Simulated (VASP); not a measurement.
The system is Rh.

```xyz
1
Lattice="0.0000 1.9015 1.9015 1.9015 0.0000 1.9015 1.9015 1.9015 0.0000" Properties=species:S:1:pos:R:3 pbc="T T T"
Rh    0.0000    0.0000    0.0000
```

| Item | Value |
| --- | --- |
| Program | VASP 6.6.1 |
| Task | relaxation of cell and atoms |
| Functional | LDA |
| Potentials or basis | VASP PAW LDA potentials, release 64 (Rh_pv) |
| Cutoff | 500 eV |
| k mesh | 20 × 20 × 20 |
| Occupations | fermi-dirac, width 0.08 eV |
| Spin | no spin polarisation |

At the start: pressure -10.2 GPa; volume 13.75 Å³/atom.

**Question.** Where does the relaxation end?

**Answer.** Over 7 steps the energy falls by 15.8 meV/atom and the volume is 13.27 Å³/atom (-3.5 %); space group Fm-3m (No. 225, to 0.1 Å) before and after.

The path:
| step | energy change (eV) | largest force (eV/Å) | pressure (GPa) | volume (Å³) |
| --- | --- | --- | --- | --- |
| 1 | 0.0000 | 0.0000 | -10.18 | 13.75 |
| 2 | 0.1100 | 0.0000 | 37.31 | 12.08 |
| 3 | -0.0157 | 0.0000 | -0.40 | 13.29 |
| 4 | -0.0158 | 0.0000 | -0.06 | 13.27 |
| 5 | -0.0158 | 0.0000 | 0.16 | 13.26 |
| 6 | -0.0157 | 0.0000 | -0.35 | 13.29 |
| 7 | -0.0158 | 0.0000 | -0.01 | 13.27 |

Final structure:
```
CELL_PARAMETERS angstrom
0.00000 1.87913 1.87913
1.87913 0.00000 1.87913
1.87913 1.87913 0.00000
ATOMIC_POSITIONS crystal
Rh 0.00000 0.00000 0.00000
```

Cost: the LDA cell relaxation behind this needed 2.1 min of wall time on one MPI rank of Intel Xeon (Emerald Rapids). The command was `mpirun -np 1 vasp_std > vasp.out`. The host was shared with other jobs, which can slow a run.
